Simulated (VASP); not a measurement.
# AlCo (WC type) (P-6m2) in VASP: notebook

AlCo (WC type) is run at these levels: PBE; tasks: single point, relaxation of shape and atoms at fixed volume.

Everything below comes from runs of VASP 6.6.1. Logs are shortened: lines on timing, memory, paths and dates and some standing lists are left out, and cuts for length are marked.

**1. The cell of the first run**

It takes space group P-6m2 (No. 187, hexagonal). Conventional cell: a = 2.509 Å, b = 2.509 Å, c = 3.588 Å, α = 90.00°, β = 90.00°, γ = 120.00°. Within 3.0 Å of Co (site symmetry -6m2) lie 6 Al at 2.31 Å and 6 Co at 2.51 Å. Within 3.0 Å of Al (site symmetry -6m2) lie 6 Co at 2.31 Å and 6 Al at 2.51 Å.

**2. Single point, PBE (9.78 Å³/atom)**

Contents of INCAR:

```
PREC = Accurate ; ENCUT = 520
EDIFF = 1E-6 ; ISMEAR = -1
SIGMA = 0.1 ; LREAL = False
LASPH = True ; NELM = 80
ALGO = Normal ; ISIF = 2
LWAVE = False ; LCHARG = False
GGA = PE ; NBANDS = 13
```

Contents of KPOINTS:

```
regular mesh
0
Gamma
  15 15 14
```

Contents of POSCAR:

```
AlCo
1.0
    2.5085957279      0.0000000000      0.0000000000
   -1.2542978640      2.1725076282      0.0000000000
    0.0000000000      0.0000000000      3.5882017575
Co Al
1 1
Direct
    0.0000000000      0.0000000000      0.0000000000
    0.3333333333      0.6666666667      0.5000000000
```

Potentials or basis: VASP PAW PBE potentials, release 64 (Co, Al).

The run is started by

```bash
$ cat potpaw_PBE.64/Co/POTCAR potpaw_PBE.64/Al/POTCAR > POTCAR
$ mpirun -np 1 vasp_std > vasp.out
```

OUTCAR:

```text
PREC = Accurate
   ENCUT = 520
   EDIFF = 1E-6
   ISMEAR = -1
   LREAL = False
   LASPH = True
   NELM = 80
   ISIF = 2
   GGA = PE

 ion  position               nearest neighbor table
   1  0.000  0.000  0.000-   2 2.31   2 2.31   2 2.31   2 2.31   2 2.31   2 2.31
   2  0.333  0.667  0.500-   1 2.31   1 2.31   1 2.31   1 2.31   1 2.31   1 2.31

  LATTYP: Found a hexagonal cell.
 ALAT       =     2.5085957279
 C/A-ratio  =     1.4303626996

  Lattice vectors:

 A1 = (   2.5085957279,   0.0000000000,   0.0000000000)
 A2 = (  -1.2542978640,   2.1725076282,   0.0000000000)
 A3 = (   0.0000000000,   0.0000000000,   3.5882017575)

Analysis of symmetry for initial positions (statically):
=====================================================================
 Subroutine PRICEL returns:
 Original cell was already a primitive cell.

 Routine SETGRP: Setting up the symmetry group for a
 hexagonal supercell.

 Subroutine GETGRP returns: Found 12 space group operations
 (whereof 12 operations were pure point group operations)
 out of a pool of 24 trial point group operations.

The static configuration has the point symmetry D_3h.

Analysis of symmetry for dynamics (positions and initial velocities):
=====================================================================
 Subroutine PRICEL returns:
 Original cell was already a primitive cell.

 Routine SETGRP: Setting up the symmetry group for a
 hexagonal supercell.

 Subroutine GETGRP returns: Found 12 space group operations
 (whereof 12 operations were pure point group operations)
 out of a pool of 24 trial point group operations.

The dynamic configuration has the point symmetry D_3h.

 Subroutine INISYM returns: Found 12 space group operations
 (whereof 12 operations are pure point group operations),
 and found     1 'primitive' translations

----------------------------------------------------------------------------------------

                                     Primitive cell

  volume of cell :      19.5555

  direct lattice vectors                    reciprocal lattice vectors
     2.508595728  0.000000000  0.000000000     0.398629396  0.230148789  0.000000000
    -1.254297864  2.172507628  0.000000000     0.000000000  0.460297578  0.000000000
     0.000000000  0.000000000  3.588201757     0.000000000  0.000000000  0.278691129

  length of vectors
     2.508595728  2.508595728  3.588201757     0.460297578  0.460297578  0.278691129

  position of ions in fractional coordinates (direct lattice)
     0.000000000  0.000000000  0.000000000
     0.333333333  0.666666667  0.500000000

  ion indices of the primitive-cell ions
   primitive index   ion index
                 1           1
                 2           2

----------------------------------------------------------------------------------------

 KPOINTS: regular mesh

Automatic generation of k-mesh.
 Grid dimensions read from file:
 generate k-points for:   15   15   14

 Generating k-lattice:

  Cartesian coordinates                     Fractional coordinates (reciprocal lattice)
     0.026575293  0.015343253  0.000000000     0.066666667  0.000000000  0.000000000
     0.000000000  0.030686505  0.000000000     0.000000000  0.066666667  0.000000000
     0.000000000  0.000000000  0.019906509     0.000000000  0.000000000  0.071428571

  Length of vectors
     0.030686505  0.030686505  0.019906509

  Shift w.r.t. Gamma in fractional coordinates (k-lattice)
     0.000000000  0.000000000  0.000000000

 Subroutine IBZKPT returns following result:
 ===========================================

 Found    216 irreducible k-points:

 Following reciprocal coordinates:
            Coordinates               Weight
  0.000000  0.000000  0.000000      1.000000
  0.066667 -0.000000  0.000000      6.000000
  0.133333 -0.000000  0.000000      6.000000
  0.200000 -0.000000  0.000000      6.000000
  0.266667 -0.000000  0.000000      6.000000
  0.333333 -0.000000  0.000000      6.000000
[... 16 lines left out ...]
  0.333333  0.200000  0.000000     12.000000
  0.400000  0.200000  0.000000      6.000000
 [... further k-points ...]
   k-points           NKPTS =    216   k-points in BZ     NKDIM =    216   number of bands    NBANDS=     13
   number of dos      NEDOS =    301   number of ions     NIONS =      2
   total plane-waves  NPLWV =  11200
   dimension x,y,z NGX =    20 NGY =   20 NGZ =   28
   dimension x,y,z NGXF=    40 NGYF=   40 NGZF=   56
   ions per type =               1   1
   NGX,Y,Z   is equivalent  to a cutoff of  13.25, 13.25, 12.97 a.u.
   NGXF,Y,Z  is equivalent  to a cutoff of  26.51, 26.51, 25.95 a.u.
 SYSTEM =  unknown system
   PREC   = accura    normal or accurate (medium, high low for compatibility)
   ISTART =      0    job   : 0-new  1-cont  2-samecut
   ICHARG =      2    charge: 1-file 2-atom 10-const
   ISPIN  =      1    spin polarized calculation?
   LNONCOLLINEAR =      F non collinear calculations
   LSORBIT =      F    spin-orbit coupling
   LASPH  =      T    aspherical Exc in radial PAW
   ENCUT  =  520.0 eV  38.22 Ry    6.18 a.u.   4.66  4.66  6.67*2*pi/ulx,y,z
   NELM   =     80;   NELMIN=  2; NELMDL= -5     # of ELM steps
   EDIFF  = 0.1E-05   stopping-criterion for ELM
   LREAL  =      F    real-space projection
   EDIFFG = 0.1E-04   stopping-criterion for IOM
   NSW    =      0    number of steps for IOM
   IBRION =     -1    ionic relax: 0-MD 1-quasi-New 2-CG
   NFREE  =      0    steps in history (QN), initial steepest desc. (CG)
   ISIF   =      2    stress and relaxation
   ISYM   =      2    0-nonsym 1-usesym 2-fastsym
   POTIM  = 0.5000    time-step for ionic-motion
   TEBEG  =    0.0;   TEEND  =   0.0 temperature during run
   PSTRESS=    0.0 pullay stress
   NELECT =      12.0000    total number of electrons
   NUPDOWN=      -1.0000    fix difference up-down
   EMIN   =  10.00;   EMAX   =-10.00  energy-range for DOS
   EFERMI =   0.00;   METHOD = LEGACY
   ISMEAR =    -1;   SIGMA  =   0.10  broadening in eV -4-tet -1-fermi 0-gaus
   EFERMI_NEDOS =   21; number of points for ismear=-14 and -15
   IALGO  =     38    algorithm
   IMIX   =      4    mixing-type and parameters
     AMIX     =   0.40;   BMIX     =  1.00
     AMIX_MAG =   1.60;   BMIX_MAG =  1.00
  volume/ion in A,a.u.               =       9.78        65.98
  Fermi-wavevector in a.u.,A,eV,Ry     =   1.391166  2.628923 26.331939  1.935343
  Thomas-Fermi vector in A             =   2.515031
   LORBIT       =      0    0 simple, 1 ext, 2 COOP (PROOUT), +10 PAW based schemes
   GGA     = PE    functional components
   LHFCALC =     F    Hartree Fock is set to
   AEXX    =    0.0000 exact exchange contribution
   IVDW    =     0    specifies the selected vdW correction
   LEPSILON=     F    determine dielectric tensor
   LRPA    =     F    only Hartree local field effects (RPA)
 non-spin polarized calculation
  energy-cutoff  :      520.00
  volume of cell :       19.56
 maximum number of plane-waves:       553
 NGX is ok and might be reduce to    20
   NGX =  9   NGY =  9   NGZ = 13

 number of electron      12.0000010 magnetization

 Free energy of the ion-electron system (eV)
  ---------------------------------------------------
  ext. energy  EPLUGINS =         0.00000000
  ---------------------------------------------------
  free energy    TOTEN  =       -10.74646801 eV

  energy without entropy =      -10.69679596  energy(sigma->0) =      -10.72163199

 E-fermi :  12.8908     XC(G=0): -13.1137

 val. band max:       12.8798313894   @ k =   0.3333   0.0667   0.5000
 cond. band min:      12.8961709698   @ k =   0.4667  -0.0000   0.2857
 fundamental gap:      0.0163395804
 Fermi energy:        12.8907876056

 k-point     1 :       0.0000    0.0000    0.0000
  band No.  band energies     occupation
      1       0.5617      2.00000
      2       8.5324      2.00000
      3      11.0663      2.00000
      4      11.0663      2.00000
      5      11.2192      2.00000
      6      12.1971      1.99806
      7      12.1971      1.99806
      8      17.2729      0.00000
      9      27.8935      0.00000
     10      27.8935      0.00000
     11      31.5713      0.00000
     12      31.6288      0.00000
     13      31.6288      0.00000

 k-point     2 :       0.0667   -0.0000    0.0000
  band No.  band energies     occupation
      1       0.7040      2.00000
      2       8.6254      2.00000
      3      10.9027      2.00000
      4      10.9922      2.00000
      5      11.1408      2.00000
      6      12.1742      1.99846
      7      12.6129      1.88308
      8      17.3102      0.00000
      9      26.3641      0.00000
     10      27.3751      0.00000
     11      30.4301      0.00000
     12      32.3249      0.00000
     13      33.4847      0.00000

 k-point     3 :       0.1333   -0.0000    0.0000
  band No.  band energies     occupation
      1       1.1269      2.00000
      2       8.8805      2.00000
      3      10.4224      2.00000
      4      10.7944      2.00000
      5      11.3565      2.00000
      6      12.1098      1.99919
      7      13.3896      0.01355
      8      17.4183      0.00000
      9      23.7523      0.00000
     10      26.3693      0.00000
     11      29.3886      0.00000
     12      32.5896      0.00000
     13      33.8488      0.00000

 k-point     4 :       0.2000   -0.0000    0.0000
  band No.  band energies     occupation
      1       1.8184      2.00000
      2       9.2095      2.00000
      3       9.9984      2.00000
      4      10.5482      2.00000
      5      11.6892      1.99999
      6      12.0158      1.99968
      7      14.3016      0.00000
      8      17.5680      0.00000
      9      21.2117      0.00000
     10      25.3389      0.00000
     11      28.3707      0.00000
     12      30.2496      0.00000
     13      34.6954      0.00000

 k-point     5 :       0.2667   -0.0000    0.0000
  band No.  band energies     occupation
      1       2.7566      2.00000
      2       9.4164      2.00000
      3       9.6596      2.00000
      4      10.3849      2.00000
      5      11.9092      1.99989
      6      12.0970      1.99929
      7      15.3076      0.00000
      8      17.4883      0.00000
      9      19.2823      0.00000
     10      24.4148      0.00000
     11      27.4126      0.00000
     12      28.0090      0.00000
     13      33.8396      0.00000
[... 257 lines left out ...]
 k-point    22 :       0.2667    0.2000    0.0000
  band No.  band energies     occupation
      1       5.3554      2.00000
      2       9.4085      2.00000
      3       9.5049      2.00000
      4       9.9809      2.00000
      5      11.1851      2.00000
      6      12.9779      0.58985
      7      15.9512      0.00000
      8      17.4788      0.00000
      9      18.0166      0.00000
     10      21.3783      0.00000
     11      25.6363      0.00000
     12      27.5332      0.00000
     13      28.7611      0.00000

 k-point    23 :       0.3333    0.2000    0.0000
  band No.  band energies     occupation
      1       6.6064      2.00000
      2       9.1151      2.00000
      3       9.5204      2.00000
      4       9.6486      2.00000
      5      10.9799      2.00000
      6      13.1211      0.18180
      7      15.0654      0.00000
      8      17.1882      0.00000
      9      19.1627      0.00000
     10      22.1618      0.00000
     11      24.0997      0.00000
     12      27.0474      0.00000
     13      27.0609      0.00000

 k-point    24 :       0.4000    0.2000    0.0000
  band No.  band energies     occupation
      1       7.4126      2.00000
      2       8.7048      2.00000
      3       9.4531      2.00000
      4       9.5346      2.00000
      5      10.9002      2.00000
      6      13.1599      0.12701
      7      14.7843      0.00000
      8      17.0783      0.00000
      9      19.7718      0.00000
     10      22.7054      0.00000
     11      23.3401      0.00000
     12      26.1929      0.00000
     13      26.9245      0.00000

 [... further k-points ...]

------------------------ aborting loop because EDIFF is reached ----------------------------------------

  FORCE on cell =-STRESS in cart. coord.  units (eV):
  Direction    XX          YY          ZZ          XY          YZ          ZX
  --------------------------------------------------------------------------------------
  -------------------------------------------------------------------------------------
  Total        6.9787101      6.9787101      6.9369985     -0.0000000      0.0000000      0.0000000
  in kB      571.7641173    571.7641173    568.3466953     -0.0000000      0.0000000      0.0000000
  external PRESSURE =     570.6249766 kB  Pullay stress =       0.0000000 kB

 VOLUME and BASIS-vectors are now :
 -----------------------------------------------------------------------------
  energy-cutoff  :      520.00
  volume of cell :       19.56
      direct lattice vectors                 reciprocal lattice vectors
     2.508595728  0.000000000  0.000000000     0.398629396  0.230148789  0.000000000
    -1.254297864  2.172507628  0.000000000     0.000000000  0.460297578  0.000000000
     0.000000000  0.000000000  3.588201757     0.000000000  0.000000000  0.278691129

 POSITION                                       TOTAL-FORCE (eV/Angst)
 -----------------------------------------------------------------------------------
      0.00000      0.00000      0.00000         0.000000      0.000000      0.000000
     -0.00000      1.44834      1.79410        -0.000000      0.000000      0.000000
 -----------------------------------------------------------------------------------
    total drift:                                0.000000     -0.000000      0.000000

  FREE ENERGIE OF THE ION-ELECTRON SYSTEM (eV)
  ---------------------------------------------------
  free  energy   TOTEN  =       -10.7464680104 eV

  energy  without entropy=      -10.6967959610  energy(sigma->0) =      -10.72163199
```

Run time: 60 s. Hardware: 1 thread of Intel Xeon 6455B, shared host; peak memory 0.18 GiB.

What came out:

```
Free energy            : -10.7465 eV
Pressure               : 57.1 GPa
Band gap on the k mesh : zero (bands 6 and 7 overlap by 1.97 eV)
```

Levels at points of the mesh, in eV from the Fermi level:
| k point | band 4 | band 5 | band 6 | band 7 | band 8 | band 9 |
| --- | --- | --- | --- | --- | --- | --- |
| (0.00, 0.00, 0.00) | -1.82 | -1.67 | -0.69 | -0.69 | 4.38 | 15.00 |
| (0.00, 0.00, 0.50) | -1.82 | -1.82 | -0.81 | -0.81 | 10.96 | 16.26 |

Caveat: the cell stands under pressure; the run has no spin polarisation.

**3. Single point, PBE (10.76 Å³/atom)**

This run uses another cell than the first one, of 10.76 Å³/atom.

INCAR, as its differences from that of step 2:

```diff
@@ -3,3 +3,3 @@
 SIGMA = 0.1 ; LREAL = False
-LASPH = True ; NELM = 80
+LASPH = True ; NELM = 100
 ALGO = Normal ; ISIF = 2
```

KPOINTS is that of step 2.

Contents of POSCAR:

```
AlCo
1.0
    2.5988864495      0.0000000000      0.0000000000
   -1.2994432248      2.2507016868      0.0000000000
    0.0000000000      0.0000000000      3.6775305310
Co Al
1 1
Direct
    0.0000000000      0.0000000000      0.0000000000
    0.3333333333      0.6666666667      0.5000000000
```

Potentials or basis: VASP PAW PBE potentials, release 64 (Co, Al).

The run is started by

```bash
$ cat potpaw_PBE.64/Co/POTCAR potpaw_PBE.64/Al/POTCAR > POTCAR
$ mpirun -np 1 vasp_std > vasp.out
```

OUTCAR:

```text
PREC = Accurate
   ENCUT = 520
   EDIFF = 1E-6
   ISMEAR = -1
   LREAL = False
   LASPH = True
   NELM = 100
   ISIF = 2
   GGA = PE

 ion  position               nearest neighbor table
   1  0.000  0.000  0.000-   2 2.37   2 2.37   2 2.37   2 2.37   2 2.37   2 2.37
   2  0.333  0.667  0.500-   1 2.37   1 2.37   1 2.37   1 2.37   1 2.37   1 2.37

  LATTYP: Found a hexagonal cell.
 ALAT       =     2.5988864495
 C/A-ratio  =     1.4150408656

  Lattice vectors:

 A1 = (   2.5988864495,   0.0000000000,   0.0000000000)
 A2 = (  -1.2994432248,   2.2507016868,   0.0000000000)
 A3 = (   0.0000000000,   0.0000000000,   3.6775305310)

Analysis of symmetry for initial positions (statically):
=====================================================================
 Subroutine PRICEL returns:
 Original cell was already a primitive cell.

 Routine SETGRP: Setting up the symmetry group for a
 hexagonal supercell.

 Subroutine GETGRP returns: Found 12 space group operations
 (whereof 12 operations were pure point group operations)
 out of a pool of 24 trial point group operations.

The static configuration has the point symmetry D_3h.
[... 173 lines left out ...]
      4       9.8518      2.00000
      5      10.0050      2.00000
      6      10.8187      1.99561
      7      10.8187      1.99561
      8      15.5795      0.00000
      9      25.6812      0.00000
     10      25.6812      0.00000
     11      28.4993      0.00000
     12      28.4993      0.00000
     13      29.1995      0.00000
[... 354 lines left out ...]
  band No.  band energies     occupation
      1       6.3788      2.00000
      2       7.4995      2.00000
      3       8.4266      2.00000
      4       8.5163      2.00000
      5       9.7144      2.00000
      6      11.6681      0.17032
      7      13.0584      0.00000
      8      15.2070      0.00000
      9      18.0555      0.00000
     10      20.6399      0.00000
     11      21.1954      0.00000
     12      23.7600      0.00000
     13      24.7870      0.00000

 [... further k-points ...]

------------------------ aborting loop because EDIFF is reached ----------------------------------------

  FORCE on cell =-STRESS in cart. coord.  units (eV):
  Direction    XX          YY          ZZ          XY          YZ          ZX
  --------------------------------------------------------------------------------------
  -------------------------------------------------------------------------------------
  Total        3.5719515      3.5719515      3.5133739     -0.0000000      0.0000000      0.0000000
  in kB      266.0446948    266.0446948    261.6817424     -0.0000000      0.0000000      0.0000000
  external PRESSURE =     264.5903773 kB  Pullay stress =       0.0000000 kB

 VOLUME and BASIS-vectors are now :
 -----------------------------------------------------------------------------
  energy-cutoff  :      520.00
  volume of cell :       21.51
      direct lattice vectors                 reciprocal lattice vectors
     2.598886450  0.000000000  0.000000000     0.384780182  0.222152941  0.000000000
    -1.299443225  2.250701687  0.000000000     0.000000000  0.444305883  0.000000000
     0.000000000  0.000000000  3.677530531     0.000000000  0.000000000  0.271921604

 POSITION                                       TOTAL-FORCE (eV/Angst)
 -----------------------------------------------------------------------------------
      0.00000      0.00000      0.00000         0.000000      0.000000      0.000000
     -0.00000      1.50047      1.83877        -0.000000      0.000000      0.000000
 -----------------------------------------------------------------------------------
    total drift:                                0.000000     -0.000000      0.000000

  FREE ENERGIE OF THE ION-ELECTRON SYSTEM (eV)
  ---------------------------------------------------
  free  energy   TOTEN  =       -11.2425549171 eV

  energy  without entropy=      -11.1864617404  energy(sigma->0) =      -11.21450833
```

stdout:

```text
POSCAR found type information on POSCAR CoAl
 POSCAR found :  2 types and       2 ions
 scaLAPACK will be used
 LDA part: xc-table for (Slater+PW92), standard interpolation
 POSCAR, INCAR and KPOINTS ok, starting setup
 FFT: planning ... GRIDC
 FFT: planning ... GRID_SOFT
 FFT: planning ... GRID
 WAVECAR not read
 entering main loop
```

Wall time 54 s (1 thread of Intel Xeon 6455B, shared host); peak memory 0.19 GiB.

Results:

```
Free energy            : -11.2426 eV
Pressure               : 26.5 GPa
Band gap on the k mesh : zero (bands 6 and 7 overlap by 1.82 eV)
```

Stress tensor (GPa, compression positive):
```
26.60  0.00  0.00
 0.00 26.60  0.00
 0.00  0.00 26.17
```

Levels at points of the mesh, in eV from the Fermi level:
```tsv
k point	band 4	band 5	band 6	band 7	band 8	band 9
(0.00, 0.00, 0.00)	-1.58	-1.43	-0.61	-0.61	4.15	14.25
(0.00, 0.00, 0.50)	-1.57	-1.57	-0.72	-0.72	10.84	15.51
```

Caveat: the cell stands under pressure; the run has no spin polarisation. Spin polarisation is off, so any magnetic state and its effect on volume and gap are missing.

(Continued in part 2 of 2.)
